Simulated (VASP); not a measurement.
# Si16C15 (a cell with a defect) in VASP: notebook

The runs below take Si16C15 (a cell with a defect) through single point, with PBE.

All numbers are computed with VASP 6.6.1; they aren't measurements. Logs are shortened: lines on timing, memory, paths and dates and some standing lists are left out, and cuts for length are marked.

**1. The cell of the first run**

The cell holds a defect, 31 atoms: a = 6.188 Å, b = 6.188 Å, c = 10.129 Å, α = 90.00°, β = 90.00°, γ = 120.00°.

**2. Single point, PBE**

The input, INCAR:

```
SYSTEM = Si16C15
PREC = Accurate ; ENCUT = 520
EDIFF = 1E-6 ; ISMEAR = -1
SIGMA = 0.01 ; LREAL = Auto
LASPH = .True. ; NELM = 120
ALGO = Normal ; ISIF = 2
LWAVE = .False. ; LCHARG = .False.
GGA = PE ; NBANDS = 83
GGA_COMPAT = .False.
```

The input, KPOINTS:

```
Automatic mesh
0
Gamma
  1 1 1
  0 0 0
```

The input, POSCAR:

```
Si16C15
1.0
    6.1879230296      0.0000000560      0.0000000000
   -3.0939615633      5.3588985123      0.0000000000
    0.0000000000      0.0000000000     10.1287833600
Si C
16 15
Direct
    0.3334925258      0.1658034022      0.9423132059
    0.1662924879      0.3329649491      0.4399011472
    0.0302092141      0.0607784398      0.6753114565
   -0.0004057878     -0.0004887492      0.1900317862
    0.3334584593      0.6673228500      0.9423034397
    0.1647920954      0.8322078025      0.4370153409
    0.0302163116      0.4689657036      0.6752724128
   -0.0004296981      0.4996922329      0.1900134539
    0.8319252653      0.1657647488      0.9423212269
    0.6670318818      0.3344690612      0.4370056818
    0.4996213629     -0.0003805644      0.6886372135
    0.4996448991     -0.0003626693      0.1913690727
    0.8329550635      0.6663102678      0.9477492040
    0.6670481123      0.8322127497      0.4370216022
    0.4383973161      0.4690182031      0.6752912829
    0.4997628511      0.4997089890      0.1900187899
    0.3380073377      0.1612465242      0.7535584172
    0.1663124009      0.3329704088      0.2492333713
   -0.0010598750     -0.0017473282      0.4941514880
    0.0000735268      0.0004847654      0.0019065879
    0.3379624381      0.6763840660      0.7535362696
    0.1665918043      0.8331080947      0.2493480538
   -0.0010613075      0.5003263228      0.4941299715
    0.0000409900      0.4992106613      0.0018967861
    0.8228384886      0.1611936465      0.7535602362
    0.6661606528      0.3326927335      0.2493385399
    0.4996299593     -0.0003583448      0.5010390171
    0.4996199943     -0.0003822026      0.0029921922
    0.6661803253      0.8331180105      0.2493464748
    0.5010030736      0.5003204582      0.4941354803
    0.4987915210      0.4992266620      0.0018951356
```

Potentials or basis: VASP PAW PBE potentials, release 64 (Si, C).

Command:

```console
$ cat potpaw_PBE.64/Si/POTCAR potpaw_PBE.64/C/POTCAR > POTCAR
$ mpirun -np 1 vasp_gam > vasp.out
```

OUTCAR:

```text
SYSTEM = Si16C15
   PREC = Accurate
   ENCUT = 520
   EDIFF = 1E-6
   ISMEAR = -1
   LREAL = Auto
   LASPH = .True.
   NELM = 120
   ISIF = 2
   GGA = PE

 ion  position               nearest neighbor table
   1  0.333  0.166  0.942-  28 1.88  31 1.89  20 1.89  17 1.91  16 3.08   4 3.08   9 3.08   5 3.08
                            12 3.09  13 3.09  13 3.09   5 3.10   9 3.10  11 3.13
   2  0.166  0.333  0.440-  30 1.88  23 1.88  19 1.88  18 1.93   7 2.79  15 2.79   3 2.80  10 3.09
                             6 3.09  14 3.09  14 3.09   6 3.09  10 3.09   4 3.10   8 3.10  16 3.10
   3  0.030  0.061  0.675-  17 1.86  25 1.86  19 1.87   7 2.53  15 2.53   2 2.80  14 3.11   6 3.11
                            11 3.11  11 3.11
   4  1.000  1.000  0.190-  18 1.88  22 1.88  29 1.89  20 1.91  13 3.03   6 3.07  14 3.07   1 3.08
                             9 3.08   8 3.09  16 3.09  12 3.09  12 3.09  16 3.10   8 3.10   2 3.10
   5  0.333  0.667  0.942-  28 1.88  24 1.89  31 1.89  21 1.91   8 3.08  16 3.08   9 3.08   1 3.08
                            12 3.09  13 3.09  13 3.09   1 3.10   9 3.10  11 3.13
   6  0.165  0.832  0.437-  23 1.87  19 1.87  22 1.90  27 1.91  12 3.07   4 3.07   8 3.07  14 3.08
                            10 3.08   2 3.09   2 3.09  10 3.11  14 3.11   3 3.11   7 3.11  11 3.12
   7  0.030  0.469  0.675-  21 1.86  25 1.86  23 1.87  15 2.53   3 2.53   2 2.79  10 3.11  11 3.11
                             6 3.11  11 3.11
   8  1.000  0.500  0.190-  18 1.88  26 1.89  22 1.89  24 1.91  13 3.03  10 3.07   6 3.07   9 3.08
                             5 3.08   4 3.09  16 3.09  12 3.09  12 3.09  16 3.10   4 3.10   2 3.10
   9  0.832  0.166  0.942-  28 1.88  20 1.89  24 1.89  25 1.91   8 3.08   4 3.08   1 3.08   5 3.08
                            12 3.09  13 3.09  13 3.09   5 3.10   1 3.10  11 3.13
  10  0.667  0.334  0.437-  30 1.87  23 1.87  26 1.90  27 1.91  12 3.07  16 3.07   8 3.07  14 3.08
                             6 3.08   2 3.09   2 3.09   6 3.11  14 3.11   7 3.11  15 3.11  11 3.12
  11  0.500  1.000  0.689-  25 1.85  21 1.85  17 1.85  27 1.90   7 3.11   3 3.11  15 3.11   3 3.11
                            15 3.11   7 3.11  14 3.12   6 3.12  10 3.12   5 3.13   1 3.13   9 3.13
  12  0.500  1.000  0.191-  26 1.88  22 1.88  29 1.88  28 1.91  10 3.07  14 3.07   6 3.07   9 3.09
                             1 3.09   5 3.09  16 3.09   4 3.09   8 3.09   8 3.09   4 3.09  16 3.09
  13  0.833  0.666  0.948-  31 1.87  20 1.87  24 1.87  16 3.03   8 3.03   4 3.03   9 3.09   1 3.09
                             5 3.09   5 3.09   1 3.09   9 3.09
  14  0.667  0.832  0.437-  30 1.87  19 1.87  29 1.90  27 1.91  12 3.07  16 3.07   4 3.07  10 3.08
                             6 3.08   2 3.09   2 3.09   6 3.11  10 3.11  15 3.11   3 3.11  11 3.12
  15  0.438  0.469  0.675-  17 1.86  21 1.86  30 1.87   7 2.53   3 2.53   2 2.79  14 3.11  10 3.11
                            11 3.11  11 3.11
  16  0.500  0.500  0.190-  18 1.88  29 1.89  26 1.89  31 1.91  13 3.03  10 3.07  14 3.07   1 3.08
                             5 3.08   8 3.09   4 3.09  12 3.09  12 3.09   4 3.10   8 3.10   2 3.10
  17  0.338  0.161  0.754-  11 1.85   3 1.86  15 1.86   1 1.91
  18  0.166  0.333  0.249-  16 1.88   4 1.88   8 1.88   2 1.93
  19  0.999  0.998  0.494-   3 1.87  14 1.87   6 1.87   2 1.88
  20  0.000  0.000  0.002-  13 1.87   1 1.89   9 1.89   4 1.91
  21  0.338  0.676  0.754-  11 1.85   7 1.86  15 1.86   5 1.91
  22  0.167  0.833  0.249-  12 1.88   4 1.88   8 1.89   6 1.90
  23  0.999  0.500  0.494-   7 1.87   6 1.87  10 1.87   2 1.88
  24  0.000  0.499  0.002-  13 1.87   5 1.89   9 1.89   8 1.91
  25  0.823  0.161  0.754-  11 1.85   3 1.86   7 1.86   9 1.91
  26  0.666  0.333  0.249-  12 1.88   8 1.89  16 1.89  10 1.90
  27  0.500  1.000  0.501-  11 1.90  10 1.91   6 1.91  14 1.91
  28  0.500  1.000  0.003-   9 1.88   5 1.88   1 1.88  12 1.91
  29  0.666  0.833  0.249-  12 1.88   4 1.89  16 1.89  14 1.90
  30  0.501  0.500  0.494-  15 1.87  10 1.87  14 1.87   2 1.88
  31  0.499  0.499  0.002-  13 1.87   1 1.89   5 1.89  16 1.91

  LATTYP: Found a hexagonal cell.
 ALAT       =     6.1879230296
 C/A-ratio  =     1.6368631787

  Lattice vectors:

 A1 = (   6.1879230296,   0.0000000560,   0.0000000000)
 A2 = (  -3.0939615633,   5.3588985123,   0.0000000000)
 A3 = (   0.0000000000,   0.0000000000,  10.1287833600)

Analysis of symmetry for initial positions (statically):
=====================================================================
 Subroutine PRICEL returns:
 Original cell was already a primitive cell.

 Routine SETGRP: Setting up the symmetry group for a
 hexagonal supercell.

 Subroutine GETGRP returns: Found  1 space group operations
 (whereof  1 operations were pure point group operations)
 out of a pool of 24 trial point group operations.

The static configuration has the point symmetry C_1 .

Analysis of symmetry for dynamics (positions and initial velocities):
=====================================================================
 Subroutine PRICEL returns:
 Original cell was already a primitive cell.

 Routine SETGRP: Setting up the symmetry group for a
 hexagonal supercell.

 Subroutine GETGRP returns: Found  1 space group operations
[... 102 lines left out ...]
    -0.000000002  0.186605511  0.000000000    -0.000000000  1.000000000  0.000000000
     0.000000000  0.000000000  0.098728541     0.000000000  0.000000000  1.000000000

  Length of vectors
     0.186605511  0.186605511  0.098728541

  Shift w.r.t. Gamma in fractional coordinates (k-lattice)
     0.000000000  0.000000000  0.000000000

 Subroutine IBZKPT returns following result:
 ===========================================

 Found      1 irreducible k-points:

 Following reciprocal coordinates:
            Coordinates               Weight
  0.000000  0.000000  0.000000      1.000000
   k-points           NKPTS =      1   k-points in BZ     NKDIM =      1   number of bands    NBANDS=     83
   number of dos      NEDOS =    301   number of ions     NIONS =     31
   total plane-waves  NPLWV = 184320
   dimension x,y,z NGX =    48 NGY =   48 NGZ =   80
   dimension x,y,z NGXF=    96 NGYF=   96 NGZF=  160
   ions per type =              16  15
   NGX,Y,Z   is equivalent  to a cutoff of  12.90, 12.90, 13.13 a.u.
   NGXF,Y,Z  is equivalent  to a cutoff of  25.79, 25.79, 26.26 a.u.
 SYSTEM =  Si16C15
   PREC   = accura    normal or accurate (medium, high low for compatibility)
   ISTART =      0    job   : 0-new  1-cont  2-samecut
   ICHARG =      2    charge: 1-file 2-atom 10-const
   ISPIN  =      1    spin polarized calculation?
   LNONCOLLINEAR =      F non collinear calculations
   LSORBIT =      F    spin-orbit coupling
   LASPH  =      T    aspherical Exc in radial PAW
   ENCUT  =  520.0 eV  38.22 Ry    6.18 a.u.  11.51 11.51 18.83*2*pi/ulx,y,z
   NELM   =    120;   NELMIN=  2; NELMDL= -5     # of ELM steps
   EDIFF  = 0.1E-05   stopping-criterion for ELM
   LREAL  =      T    real-space projection
   EDIFFG = 0.1E-04   stopping-criterion for IOM
   NSW    =      0    number of steps for IOM
   IBRION =     -1    ionic relax: 0-MD 1-quasi-New 2-CG
   NFREE  =      0    steps in history (QN), initial steepest desc. (CG)
   ISIF   =      2    stress and relaxation
   ISYM   =      2    0-nonsym 1-usesym 2-fastsym
   POTIM  = 0.5000    time-step for ionic-motion
   TEBEG  =    0.0;   TEEND  =   0.0 temperature during run
   PSTRESS=    0.0 pullay stress
   NELECT =     124.0000    total number of electrons
   NUPDOWN=      -1.0000    fix difference up-down
   EMIN   =  10.00;   EMAX   =-10.00  energy-range for DOS
   EFERMI =   0.00;   METHOD = LEGACY
   ISMEAR =    -1;   SIGMA  =   0.01  broadening in eV -4-tet -1-fermi 0-gaus
   EFERMI_NEDOS =   21; number of points for ismear=-14 and -15
   IALGO  =     38    algorithm
   IMIX   =      4    mixing-type and parameters
     AMIX     =   0.40;   BMIX     =  1.00
     AMIX_MAG =   1.60;   BMIX_MAG =  1.00
  volume/ion in A,a.u.               =      10.83        73.12
  Fermi-wavevector in a.u.,A,eV,Ry     =   1.174418  2.219329 18.765950  1.379258
  Thomas-Fermi vector in A             =   2.310816
   LORBIT       =      0    0 simple, 1 ext, 2 COOP (PROOUT), +10 PAW based schemes
   GGA     = PE    functional components
   LHFCALC =     F    Hartree Fock is set to
   AEXX    =    0.0000 exact exchange contribution
   IVDW    =     0    specifies the selected vdW correction
   LEPSILON=     F    determine dielectric tensor
   LRPA    =     F    only Hartree local field effects (RPA)
 non-spin polarized calculation
  energy-cutoff  :      520.00
  volume of cell :      335.88
 maximum number of plane-waves:      4519
 NGX is ok and might be reduce to    48

 number of electron     124.0000002 magnetization

 Free energy of the ion-electron system (eV)
  ---------------------------------------------------
  ext. energy  EPLUGINS =         0.00000000
  ---------------------------------------------------
  free energy    TOTEN  =      -212.40015757 eV

  energy without entropy =     -212.40015757  energy(sigma->0) =     -212.40015757

 E-fermi :   8.9175     XC(G=0): -11.1048

 val. band max:        8.6659114799   @ k =   0.0000   0.0000   0.0000
 cond. band min:      10.2222858485   @ k =   0.0000   0.0000   0.0000
 fundamental gap:      1.5563743686
 Fermi energy:         8.9175352248

 k-point     1 :       0.0000    0.0000    0.0000
  band No.  band energies     occupation
      1      -7.5342      2.00000
      2      -6.4317      2.00000
      3      -6.2716      2.00000
      4      -4.3080      2.00000
      5      -4.3079      2.00000
      6      -4.1597      2.00000
[... 66 lines left out ...]
     73      12.3494      0.00000
     74      12.5528      0.00000
 [bands above 74 left out]

------------------------ aborting loop because EDIFF is reached ----------------------------------------

  FORCE on cell =-STRESS in cart. coord.  units (eV):
  Direction    XX          YY          ZZ          XY          YZ          ZX
  --------------------------------------------------------------------------------------
  -------------------------------------------------------------------------------------
  Total       16.8391685     16.8302044     -4.1325449      0.0001347      0.0062375     -0.0043220
  in kB       80.3255124     80.2827525    -19.7128968      0.0006425      0.0297538     -0.0206165
  external PRESSURE =      46.9651227 kB  Pullay stress =       0.0000000 kB

 VOLUME and BASIS-vectors are now :
 -----------------------------------------------------------------------------
  energy-cutoff  :      520.00
  volume of cell :      335.88
      direct lattice vectors                 reciprocal lattice vectors
     6.187923030  0.000000056  0.000000000     0.161605112  0.093302757  0.000000000
    -3.093961563  5.358898512  0.000000000    -0.000000002  0.186605511  0.000000000
     0.000000000  0.000000000 10.128783360     0.000000000  0.000000000  0.098728541

 POSITION                                       TOTAL-FORCE (eV/Angst)
 -----------------------------------------------------------------------------------
      1.55064      0.88852      9.54449        -0.004205      0.001055      0.006784
     -0.00118      1.78433      4.45566         0.000502     -0.000141      0.005154
     -0.00111      0.32571      6.84008        -0.000639      0.015987     -0.003921
      3.09296      5.35628      1.92479        -0.001053     -0.004893     -0.003446
     -0.00126      3.57612      9.54439         0.000409     -0.005099      0.006116
     -1.55510      4.45972      4.42643        -0.000864      0.000968      0.006400
[... 23 lines left out ...]
      1.55220      2.68117      5.00499         0.005441      0.002663      0.002210
      1.54190      2.67531      0.01920        -0.000529     -0.000112     -0.013518
 -----------------------------------------------------------------------------------
    total drift:                                0.004389      0.005062     -0.039687

  FREE ENERGIE OF THE ION-ELECTRON SYSTEM (eV)
  ---------------------------------------------------
  free  energy   TOTEN  =      -212.4001575704 eV

  energy  without entropy=     -212.4001575704  energy(sigma->0) =     -212.40015757
```

Wall time 49 s (1 thread of Intel Xeon 8481C, shared host); peak memory 0.39 GiB.

What came out:

- Free energy: -212.4002 eV
- Pressure: 4.7 GPa
- Largest force: 0.021 eV/Å
- Band gap on the k mesh: 1.56 eV

Forces in eV/Å, atoms in the order of the input:
```
Si  -0.004  0.001  0.007
Si   0.001  0.000  0.005
Si  -0.001  0.016 -0.004
Si  -0.001 -0.005 -0.003
Si   0.000 -0.005  0.006
Si  -0.001  0.001  0.006
Si   0.013 -0.007 -0.002
Si  -0.004  0.004 -0.001
Si   0.005  0.003  0.005
Si   0.002  0.001  0.006
Si  -0.002  0.001  0.007
Si   0.000  0.000  0.014
Si   0.002  0.001  0.012
Si   0.001  0.001  0.005
Si  -0.014 -0.008 -0.003
Si   0.005  0.003 -0.002
C    0.006 -0.005  0.002
C   -0.002 -0.003  0.004
C    0.002 -0.005  0.000
C   -0.001  0.004 -0.020
C    0.001  0.005  0.004
C    0.000 -0.004 -0.006
C   -0.006  0.000  0.001
C    0.003  0.000 -0.017
C   -0.008 -0.003  0.002
C    0.001  0.001 -0.007
C    0.001  0.001  0.008
C    0.001  0.003 -0.011
C   -0.004 -0.002 -0.005
C    0.005  0.003  0.002
C   -0.001  0.000 -0.014
```

Caveat: the k points lie up to 1.17 Å⁻¹ apart, too coarse for converged energies, forces and pressures.

**3. Single point, PBE**

The input, INCAR:

```
PREC = Accurate
ENCUT = 520
EDIFF = 1E-6
ISMEAR = -1
SIGMA = 0.01
LREAL = Auto
LASPH = T
NELM = 120
ALGO = Normal
ISIF = 2
LWAVE = F
LCHARG = T
GGA = PE
LELF = T
LVHAR = T
NBANDS = 83
GGA_COMPAT = F
```

The input, KPOINTS:

```
Automatic mesh
0
Gamma
  1 1 1
```

The input, POSCAR:

```
Si16C15
1.0
    6.1879230300      0.0000000600      0.0000000000
   -3.0939615600      5.3588985100      0.0000000000
    0.0000000000      0.0000000000     10.1287833600
Si C
16 15
Direct
    0.3311084439      0.1655703860      0.9474154828
    0.1652052134      0.3314717856      0.4367515676
   -0.0634587450     -0.0317313354      0.6750012335
   -0.0020883985     -0.0010381630      0.1897430828
    0.3300969692      0.6650546775      0.9420136847
    0.1651952391      0.8337287249      0.4367364996
   -0.0022175939      0.4988914117      0.6883469065
   -0.0022163360      0.4988894386      0.1911004282
    0.8316202221      0.1665807596      0.9420140007
    0.6629487488      0.3314766238      0.4367372984
    0.5283935603     -0.0317235388      0.6749810042
    0.4977071272     -0.0010354062      0.1897392773
    0.8316239245      0.6650575087      0.9420231028
    0.6644420296      0.8322273811      0.4396053637
    0.5284009241      0.5601272875      0.6750017108
    0.4977088477      0.4987569371      0.1897427124
   -0.1638334749     -0.3394922513      0.7532818250
    0.1643134469      0.3323547295      0.2490763025
   -0.0008450524     -0.0004270502      0.4938641950
   -0.0030820260     -0.0015308783      0.0016095063
    0.3210127055      0.6605155682      0.7532705455
    0.1643053463      0.8319561815      0.2490658362
   -0.0022201092      0.4988945914      0.5007658370
   -0.0022144593      0.4988933467      0.0027096481
    0.8361548326      0.1756599210      0.7532711881
    0.6647193196      0.3323657803      0.2490665795
    0.4970883268     -0.0004157886      0.4938362227
    0.4982053338     -0.0015305770      0.0015966382
    0.6644447786      0.8322252690      0.2489739289
    0.4971017111      0.4975146605      0.4938613545
    0.4982080387      0.4997589494      0.0016108359
```

Potentials or basis: VASP PAW PBE potentials, release 64 (Si, C).

Command:

```console
$ cat potpaw_PBE.64/Si/POTCAR potpaw_PBE.64/C/POTCAR > POTCAR
$ mpirun -np 1 vasp_gam > vasp.out
```

Wall time 74 s (1 thread of Intel Xeon 8481C, shared host); peak memory 0.39 GiB.

The run converged. Its results:

```
Free energy            : -212.3997 eV
Pressure               : 4.7 GPa
Largest force          : 0.018 eV/Å
Band gap on the k mesh : 1.56 eV
```

Forces in eV/Å, atoms in the order of the input:
```
Si  -0.001  0.000  0.012
Si   0.002 -0.001  0.003
Si  -0.016 -0.008  0.000
Si   0.002  0.002 -0.001
Si   0.000  0.001  0.010
Si   0.000  0.005  0.004
Si  -0.001  0.001  0.010
Si   0.000  0.000  0.006
Si  -0.001 -0.001  0.010
Si  -0.004 -0.002  0.004
Si   0.014 -0.008  0.001
Si  -0.003  0.002 -0.002
Si  -0.001  0.001  0.009
Si   0.000  0.000  0.008
Si  -0.001  0.018  0.000
Si   0.000 -0.003 -0.001
C    0.004 -0.003 -0.001
C    0.002 -0.001 -0.004
C   -0.003  0.002 -0.005
C   -0.003 -0.005 -0.011
C   -0.007 -0.004  0.001
C    0.003 -0.003 -0.005
C    0.004 -0.002  0.000
C    0.000  0.000 -0.014
C    0.000  0.008  0.001
C    0.004 -0.001 -0.005
C   -0.002  0.001 -0.002
C    0.006 -0.004 -0.011
C    0.002 -0.001  0.002
C   -0.003  0.002 -0.005
C    0.003  0.005 -0.011
```

Stress tensor (GPa, compression positive):
```
 8.03  0.00  0.00
 0.00  8.03  0.00
 0.00  0.00 -1.97
```

Levels at points of the mesh, in eV from the valence-band top:
```tsv
k point	band 60	band 61	band 62	band 63	band 64	band 65
(0.00, 0.00, 0.00)	-0.87	-0.87	0.00	1.56	1.56	1.59
```

Caveat: the k points lie up to 1.17 Å⁻¹ apart, too coarse for converged energies, forces and pressures.
